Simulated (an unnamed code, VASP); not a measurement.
## One calculation of AlInGaBAs4, two programs

```xyz
16
Lattice="-5.5135 5.5117 -0.0036 -5.5505 -0.0388 5.6472 -0.0019 5.5074 5.6060" Properties=species:S:1:pos:R:3 pbc="T T T"
B    -8.2837    5.4993    2.8524
B    -5.5258    2.7414    2.8566
Al   -0.0109    2.7634    2.8175
Al   -5.5470    5.4920    5.6286
Ga   -2.7592    5.5143    2.8051
Ga   -2.7861    2.7290    5.6224
As   -9.6413    6.9126    7.0950
As   -6.8823    4.1459    7.0869
As   -7.0244    6.7608    4.1003
As   -9.5154    9.7298    9.5851
As   -4.2719    4.0138    4.1072
As   -6.7538    6.9719    9.6004
As   -6.9589    9.5891    7.2837
As   -4.2113    6.8313    7.2927
In   -5.5139   10.9600    5.5997
In   -2.7732    8.2015    5.5955
```

Alike in both runs: functional PBEsol; k mesh 3 × 3 × 3; occupations gaussian, width 0.1 eV; no spin polarisation.

The unnamed code relaxed the structure, and its values are those at the end. VASP's run is a single point on that final structure, the one shown.

```csv
,VASP,unnamed code
version,VASP 6.6.1,unnamed code
potentials or method,"VASP PAW PBE potentials, release 64 (B, Al, Ga_d, As, In_d)","scalar-relativistic, plane waves, PAW"
plane-wave cutoff (eV),520,420
valence electrons in the cell,104,184
```

|  | VASP | unnamed code | unnamed code less VASP |
| --- | --- | --- | --- |
| gap on the k mesh at the Fermi level (eV) | 0.09 | 0.09 | 0.000 |
| least direct gap on the mesh (eV) | 0.09 | 0.09 | 0.000 |
| pressure (GPa) | 0.2 | 0.0 | -0.23 |
| rms of the force components (eV/Å) | 0.021 | 0.017 | -0.0038 |

VASP's potentials were made for PBE, not for PBEsol. The functional is the same, so the differences come from potentials, cutoffs and numerics. VASP's potentials hold 104 valence electrons a cell and the unnamed code's 184, so a difference there can come from the potentials and not from the codes.

Run times:

|  | unnamed code | VASP |
| --- | --- | --- |
| wall time | 38 s | not given |
| run on | 4 threads | 1 core |
| processor | Intel Xeon 6975P-C (Granite Rapids) | AMD EPYC 7R13 (Zen 3) |
| launch command | `dft run input.yaml --threads 4 --pin off --max-ram 9216MiB --backend cpu --events-out ev --progress --plain --runs-dir out` | `mpirun -np 1 vasp_std > vasp.out` |

Each run was timed once on a shared host, so it is rough. The unnamed code's time covers its whole relaxation, of 4 steps. The unnamed code was a development build.
